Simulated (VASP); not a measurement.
# Dy3Be2Se (P4/mmm) in VASP: a series of runs

Dy3Be2Se is run at these levels: PBE; tasks: single point, relaxation of cell and atoms.

Everything below comes from runs of VASP 6.6.1. Logs are shortened: lines on timing, memory, paths and dates and some standing lists are left out, and cuts for length are marked.

### 1 The cell of the first run

The structure is tetragonal, space group P4/mmm (No. 123). Conventional cell: a = 3.493 Å, b = 3.493 Å, c = 10.125 Å, α = 90.00°, β = 90.00°, γ = 90.00°. Dy (site symmetry 4mm) has 4 Se at 3.05 Å and 4 Be at 3.05 Å and 6 Dy at 3.27 to 3.58 Å within 4.0 Å. Within 3.8 Å of Dy (site symmetry 4/mmm) lie 8 Be at 2.88 Å and 6 Dy at 3.27 to 3.49 Å. Within 3.8 Å of Be (site symmetry 4mm) lie 8 Dy at 2.88 to 3.05 Å and 5 Be at 2.96 to 3.49 Å and 1 Se at 3.58 Å. Se (site symmetry 4/mmm) has 8 Dy at 3.05 Å and 4 Se at 3.49 Å and 2 Be at 3.58 Å within 4.0 Å.

### 2 Single point, PBE

INCAR reads:

```
SYSTEM = Dy3Be2Se
PREC = Accurate ; ENCUT = 600
EDIFF = 1E-6 ; ISMEAR = 0
SIGMA = 0.1 ; LREAL = .FALSE.
LASPH = .TRUE. ; NELM = 200
ALGO = Normal ; ISIF = 2
LWAVE = .FALSE. ; LCHARG = .FALSE.
GGA = PE ; NBANDS = 28
GGA_COMPAT = .FALSE. ; LMAXMIX = 6
```

KPOINTS reads:

```
regular mesh
0
G
  12 12 4
  0 0 0
```

POSCAR reads:

```
Dy3Be2Se
1.0
    3.4925494811      0.0000000000      0.0000000000
    0.0000000000      3.4925494811      0.0000000000
    0.0000000000      0.0000000000     10.1251608144
Dy Be Se
3 2 1
Direct
    0.5000000000      0.5000000000      0.1769781846
    0.5000000000      0.5000000000      0.5000000000
    0.5000000000      0.5000000000      0.8230218154
    0.0000000000      0.0000000000      0.3540014978
    0.0000000000      0.0000000000      0.6459985022
    0.0000000000      0.0000000000      0.0000000000
```

Potentials or basis: VASP PAW PBE potentials, release 64 (Dy_3, Be, Se), 4f in core.

Run with:

```sh
$ cat potpaw_PBE.64/Dy_3/POTCAR potpaw_PBE.64/Be/POTCAR potpaw_PBE.64/Se/POTCAR > POTCAR
$ mpirun -np 1 vasp_std > vasp.out
```

OUTCAR:

```text
SYSTEM = Dy3Be2Se
   PREC = Accurate
   ENCUT = 600
   EDIFF = 1E-6
   ISMEAR = 0
   LREAL = .FALSE.
   LASPH = .TRUE.
   NELM = 200
   ISIF = 2
   GGA = PE

 ion  position               nearest neighbor table
   1  0.500  0.500  0.177-   6 3.05   6 3.05   6 3.05   6 3.05   4 3.05   4 3.05   4 3.05   4 3.05
                             2 3.27   3 3.58
   2  0.500  0.500  0.500-   4 2.88   5 2.88   4 2.88   5 2.88   4 2.88   5 2.88   4 2.88   5 2.88
                             1 3.27   3 3.27
   3  0.500  0.500  0.823-   6 3.05   6 3.05   6 3.05   6 3.05   5 3.05   5 3.05   5 3.05   5 3.05
                             2 3.27   1 3.58
   4  0.000  0.000  0.354-   2 2.88   2 2.88   2 2.88   2 2.88   1 3.05   1 3.05   1 3.05   1 3.05

   5  0.000  0.000  0.646-   2 2.88   2 2.88   2 2.88   2 2.88   3 3.05   3 3.05   3 3.05   3 3.05

   6  0.000  0.000  0.000-   1 3.05   3 3.05   1 3.05   3 3.05   1 3.05   3 3.05   1 3.05   3 3.05

  LATTYP: Found a simple tetragonal cell.
 ALAT       =     3.4925494811
 C/A-ratio  =     2.8990744066

  Lattice vectors:

 A1 = (   3.4925494811,   0.0000000000,   0.0000000000)
 A2 = (   0.0000000000,   3.4925494811,   0.0000000000)
 A3 = (   0.0000000000,   0.0000000000,  10.1251608144)

Analysis of symmetry for initial positions (statically):
=====================================================================
 Subroutine PRICEL returns:
 Original cell was already a primitive cell.

 Routine SETGRP: Setting up the symmetry group for a
 simple tetragonal supercell.

 Subroutine GETGRP returns: Found 16 space group operations
 (whereof 16 operations were pure point group operations)
 out of a pool of 16 trial point group operations.

The static configuration has the point symmetry D_4h.

Analysis of symmetry for dynamics (positions and initial velocities):
=====================================================================
 Subroutine PRICEL returns:
 Original cell was already a primitive cell.

 Routine SETGRP: Setting up the symmetry group for a
 simple tetragonal supercell.

 Subroutine GETGRP returns: Found 16 space group operations
 (whereof 16 operations were pure point group operations)
 out of a pool of 16 trial point group operations.

The dynamic configuration has the point symmetry D_4h.

 Subroutine INISYM returns: Found 16 space group operations
 (whereof 16 operations are pure point group operations),
 and found     1 'primitive' translations

----------------------------------------------------------------------------------------

                                     Primitive cell

  volume of cell :     123.5057

  direct lattice vectors                    reciprocal lattice vectors
     3.492549481  0.000000000  0.000000000     0.286323789  0.000000000  0.000000000
     0.000000000  3.492549481  0.000000000     0.000000000  0.286323789  0.000000000
     0.000000000  0.000000000 10.125160814     0.000000000  0.000000000  0.098763863

  length of vectors
     3.492549481  3.492549481 10.125160814     0.286323789  0.286323789  0.098763863

  position of ions in fractional coordinates (direct lattice)
     0.500000000  0.500000000  0.176978185
     0.500000000  0.500000000  0.500000000
     0.500000000  0.500000000  0.823021815
     0.000000000  0.000000000  0.354001498
     0.000000000  0.000000000  0.645998502
     0.000000000  0.000000000  0.000000000

  ion indices of the primitive-cell ions
   primitive index   ion index
                 1           1
                 2           2
                 3           3
                 4           4
                 5           5
                 6           6

----------------------------------------------------------------------------------------

 KPOINTS: regular mesh

Automatic generation of k-mesh.
 Grid dimensions read from file:
 generate k-points for:   12   12    4

 Generating k-lattice:

  Cartesian coordinates                     Fractional coordinates (reciprocal lattice)
     0.023860316  0.000000000  0.000000000     0.083333333  0.000000000  0.000000000
     0.000000000  0.023860316  0.000000000     0.000000000  0.083333333  0.000000000
     0.000000000  0.000000000  0.024690966     0.000000000  0.000000000  0.250000000

  Length of vectors
     0.023860316  0.023860316  0.024690966

  Shift w.r.t. Gamma in fractional coordinates (k-lattice)
     0.000000000  0.000000000  0.000000000

 Subroutine IBZKPT returns following result:
 ===========================================

 Found     84 irreducible k-points:

 Following reciprocal coordinates:
            Coordinates               Weight
  0.000000  0.000000  0.000000      1.000000
  0.083333  0.000000  0.000000      4.000000
  0.166667  0.000000  0.000000      4.000000
  0.250000  0.000000  0.000000      4.000000
  0.333333  0.000000  0.000000      4.000000
  0.416667  0.000000  0.000000      4.000000
[... 16 lines left out ...]
  0.333333  0.333333  0.000000      4.000000
  0.416667  0.333333  0.000000      8.000000
 [... further k-points ...]
   k-points           NKPTS =     84   k-points in BZ     NKDIM =     84   number of bands    NBANDS=     28
   number of dos      NEDOS =    301   number of ions     NIONS =      6
   total plane-waves  NPLWV =  65856
   dimension x,y,z NGX =    28 NGY =   28 NGZ =   84
   dimension x,y,z NGXF=    56 NGYF=   56 NGZF=  168
   ions per type =               3   2   1
   NGX,Y,Z   is equivalent  to a cutoff of  13.33, 13.33, 13.79 a.u.
   NGXF,Y,Z  is equivalent  to a cutoff of  26.66, 26.66, 27.58 a.u.
 SYSTEM =  Dy3Be2Se
   PREC   = accura    normal or accurate (medium, high low for compatibility)
   ISTART =      0    job   : 0-new  1-cont  2-samecut
   ICHARG =      2    charge: 1-file 2-atom 10-const
   ISPIN  =      1    spin polarized calculation?
   LNONCOLLINEAR =      F non collinear calculations
   LSORBIT =      F    spin-orbit coupling
   LASPH  =      T    aspherical Exc in radial PAW
   ENCUT  =  600.0 eV  44.10 Ry    6.64 a.u.   6.98  6.98 20.22*2*pi/ulx,y,z
   NELM   =    200;   NELMIN=  2; NELMDL= -5     # of ELM steps
   EDIFF  = 0.1E-05   stopping-criterion for ELM
   LREAL  =      F    real-space projection
   EDIFFG = 0.1E-04   stopping-criterion for IOM
   NSW    =      0    number of steps for IOM
   IBRION =     -1    ionic relax: 0-MD 1-quasi-New 2-CG
   NFREE  =      0    steps in history (QN), initial steepest desc. (CG)
   ISIF   =      2    stress and relaxation
   ISYM   =      2    0-nonsym 1-usesym 2-fastsym
   POTIM  = 0.5000    time-step for ionic-motion
   TEBEG  =    0.0;   TEEND  =   0.0 temperature during run
   PSTRESS=    0.0 pullay stress
   NELECT =      37.0000    total number of electrons
   NUPDOWN=      -1.0000    fix difference up-down
   EMIN   =  10.00;   EMAX   =-10.00  energy-range for DOS
   EFERMI =   0.00;   METHOD = LEGACY
   ISMEAR =     0;   SIGMA  =   0.10  broadening in eV -4-tet -1-fermi 0-gaus
   EFERMI_NEDOS =   21; number of points for ismear=-14 and -15
   IALGO  =     38    algorithm
   IMIX   =      4    mixing-type and parameters
     AMIX     =   0.40;   BMIX     =  1.00
     AMIX_MAG =   1.60;   BMIX_MAG =  1.00
  volume/ion in A,a.u.               =      20.58       138.91
  Fermi-wavevector in a.u.,A,eV,Ry     =   1.095418  2.070039 16.326171  1.199940
  Thomas-Fermi vector in A             =   2.231741
   LORBIT       =      0    0 simple, 1 ext, 2 COOP (PROOUT), +10 PAW based schemes
   GGA     = PE    functional components
   LHFCALC =     F    Hartree Fock is set to
   AEXX    =    0.0000 exact exchange contribution
   IVDW    =     0    specifies the selected vdW correction
   LEPSILON=     F    determine dielectric tensor
   LRPA    =     F    only Hartree local field effects (RPA)
 non-spin polarized calculation
 Gauss-broadening in eV      SIGMA  =   0.10
  energy-cutoff  :      600.00
  volume of cell :      123.51
 maximum number of plane-waves:      4152
 NGX is ok and might be reduce to    28
   NGX = 13   NGY = 13   NGZ = 41

 number of electron      37.0000001 magnetization

 Free energy of the ion-electron system (eV)
  ---------------------------------------------------
  ext. energy  EPLUGINS =         0.00000000
  ---------------------------------------------------
  free energy    TOTEN  =       -27.09358953 eV

  energy without entropy =      -27.07771245  energy(sigma->0) =      -27.08565099

 E-fermi :   4.4383     XC(G=0): -10.3337

 val. band max:        4.4200693594   @ k =   0.0833   0.0833   0.0000
 cond. band min:       4.4441317254   @ k =   0.3333   0.0000   0.2500
 fundamental gap:      0.0240623660
 Fermi energy:         4.4382859884

 k-point     1 :       0.0000    0.0000    0.0000
  band No.  band energies     occupation
      1     -19.2730      2.00000
      2     -19.1467      2.00000
      3     -18.8612      2.00000
      4     -18.8612      2.00000
      5     -18.8394      2.00000
      6     -18.8394      2.00000
[... 20 lines left out ...]
     27       8.9479      0.00000
     28       9.1841      0.00000

 k-point     2 :       0.0833    0.0000    0.0000
  band No.  band energies     occupation
      1     -19.2675      2.00000
      2     -19.1428      2.00000
      3     -18.8940      2.00000
      4     -18.8699      2.00000
      5     -18.8583      2.00000
      6     -18.8368      2.00000
[... 20 lines left out ...]
     27       8.8447      0.00000
     28       8.9350      0.00000

 k-point     3 :       0.1667    0.0000    0.0000
  band No.  band energies     occupation
      1     -19.2525      2.00000
      2     -19.1324      2.00000
      3     -18.9820      2.00000
      4     -18.9521      2.00000
      5     -18.8502      2.00000
      6     -18.8295      2.00000
[... 20 lines left out ...]
     27       8.1816      0.00000
     28       8.4911      0.00000

 k-point     4 :       0.2500    0.0000    0.0000
  band No.  band energies     occupation
      1     -19.2329      2.00000
      2     -19.1180      2.00000
      3     -19.0983      2.00000
      4     -19.0621      2.00000
      5     -18.8391      2.00000
      6     -18.8195      2.00000
[... 578 lines left out ...]
     27       8.1262      0.00000
     28       8.4398      0.00000

 k-point    23 :       0.3333    0.3333    0.0000
  band No.  band energies     occupation
      1     -19.1793      2.00000
      2     -19.1487      2.00000
      3     -19.1441      2.00000
      4     -19.1298      2.00000
      5     -19.1170      2.00000
      6     -19.0636      2.00000
[... 20 lines left out ...]
     27       7.7617      0.00000
     28       7.9204      0.00000

 k-point    24 :       0.4167    0.3333    0.0000
  band No.  band energies     occupation
      1     -19.2369      2.00000
      2     -19.1972      2.00000
      3     -19.1516      2.00000
      4     -19.1335      2.00000
      5     -19.1119      2.00000
      6     -19.0538      2.00000
[... 20 lines left out ...]
     27       7.8022      0.00000
     28       8.3902      0.00000

 [... further k-points ...]
[... 5 lines left out ...]
  --------------------------------------------------------------------------------------
  -------------------------------------------------------------------------------------
  Total        0.3042926      0.3042926      0.2657606      0.0000000      0.0000000      0.0000000
  in kB        3.9474347      3.9474347      3.4475787      0.0000000      0.0000000      0.0000000
  external PRESSURE =       3.7808161 kB  Pullay stress =       0.0000000 kB

 VOLUME and BASIS-vectors are now :
 -----------------------------------------------------------------------------
  energy-cutoff  :      600.00
  volume of cell :      123.51
      direct lattice vectors                 reciprocal lattice vectors
     3.492549481  0.000000000  0.000000000     0.286323789  0.000000000  0.000000000
     0.000000000  3.492549481  0.000000000     0.000000000  0.286323789  0.000000000
     0.000000000  0.000000000 10.125160814     0.000000000  0.000000000  0.098763863

 POSITION                                       TOTAL-FORCE (eV/Angst)
 -----------------------------------------------------------------------------------
      1.74627      1.74627      1.79193         0.000000     -0.000000      0.027743
      1.74627      1.74627      5.06258         0.000000      0.000000      0.000000
      1.74627      1.74627      8.33323         0.000000      0.000000     -0.027743
      0.00000      0.00000      3.58432        -0.000000      0.000000     -0.001759
      0.00000      0.00000      6.54084         0.000000     -0.000000      0.001759
      0.00000      0.00000      0.00000         0.000000      0.000000      0.000000
 -----------------------------------------------------------------------------------
    total drift:                                0.000000      0.000000     -0.000000

  FREE ENERGIE OF THE ION-ELECTRON SYSTEM (eV)
  ---------------------------------------------------
  free  energy   TOTEN  =       -27.0935895347 eV

  energy  without entropy=      -27.0777124450  energy(sigma->0) =      -27.08565099
```

It took 2.8 min on 1 thread of AMD EPYC 9R45 (Zen 5), shared host; peak memory 0.45 GiB.

What came out:

```
Free energy            : -27.0936 eV
Pressure               : 0.4 GPa
Largest force          : 0.028 eV/Å
Band gap on the k mesh : zero (an odd number of electrons rules out a gap without spin polarisation)
```

Forces on the atoms (eV/Å):
```
Dy   0.000  0.000  0.028
Dy   0.000  0.000  0.000
Dy   0.000  0.000 -0.028
Be   0.000  0.000 -0.002
Be   0.000  0.000  0.002
Se   0.000  0.000  0.000
```

Caveat: spin-orbit coupling is left out, which moves the levels of the heavy elements; the 4f electrons are frozen in the core, so they carry no moment and show no levels; the run has no spin polarisation.

(Continued in part 2 of 2.)
